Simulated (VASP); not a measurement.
Wanted: the native input for a VASP 6.6.1 run.

| Item | Value |
| --- | --- |
| Task | single point |
| Functional | AM05 |
| Potentials or basis | VASP PAW PBE potentials, release 64 (O, Ti_sv) |
| Cutoff | 520 eV |
| k mesh | 1 × 1 × 1 |
| Occupations | gaussian, width 0.03 eV |
| Spin | no spin polarisation |
| Tolerance level | standard |
| Purpose | a run that is hard to end |
| Way | PBE orbitals, then all bands at once (ALGO All, ISEARCH 1) |
| Further INCAR settings | ALGO = All; EDIFF = 1e-06; NELMDL = -8; ISIF = 0 |

System: O2Ti, in a box.

```
CELL_PARAMETERS angstrom
11.00000 0.00000 0.00000
0.00000 11.00000 0.00000
0.00000 0.00000 11.00000
ATOMIC_POSITIONS crystal
O 0.59105 0.56649 0.55858
O 0.41131 0.44235 0.44760
Ti 0.51960 0.43733 0.54831
```

One way to write it, as run:

POSCAR

```
TiO2
1.0
   11.0000000000      0.0000000000      0.0000000000
    0.0000000000     11.0000000000      0.0000000000
    0.0000000000      0.0000000000     11.0000000000
O Ti
2 1
Direct
    0.5910500000      0.5664909100      0.5585818200
    0.4113136400      0.4423454500      0.4476000000
    0.5195954500      0.4373272700      0.5483090900
```

INCAR.step1

```
SYSTEM = TiO2
ALGO = Normal
EDIFF = 1E-5
EFERMI = MIDGAP
ENCUT = 520
GGA = PE
GGA_COMPAT = .False.
ISIF = 0
ISMEAR = 0
LASPH = .True.
LCHARG = .True.
LREAL = .False.
LWAVE = .True.
NELM = 100
NELMDL = -8
PREC = Accurate
SIGMA = 0.03
```

INCAR.step2

```
SYSTEM = TiO2
ALGO = All
EDIFF = 1E-6
EFERMI = MIDGAP
ENCUT = 520
GGA = AM
GGA_COMPAT = .False.
ISEARCH = 1
ISIF = 0
ISMEAR = 0
ISTART = 1
LASPH = .True.
LCHARG = .False.
LREAL = .False.
LWAVE = .False.
NELM = 100
NELMDL = -8
PREC = Accurate
SIGMA = 0.03
```

KPOINTS

```
k-points
0
Gamma
  1 1 1
```

Potentials or basis: VASP PAW PBE potentials, release 64 (O, Ti_sv).

Launch:

```bash
$ cat potpaw_PBE.64/O/POTCAR potpaw_PBE.64/Ti_sv/POTCAR > POTCAR
$ cp INCAR.step1 INCAR
$ mpirun -np 1 vasp_gam > vasp.out
$ cp INCAR.step2 INCAR
$ mpirun -np 1 vasp_gam > vasp.out
```

Results of the run:

```
Largest force                   : 1.463 eV/Å
Gap between the frontier levels : 0.58 eV
```

Caveat: the PAW data sets were made with another functional, which shifts forces and pressure a little.

Wall time 9.5 min on 1 thread of AMD EPYC 9R14 (Zen 4), with other jobs on the host, peak memory 0.93 GiB.
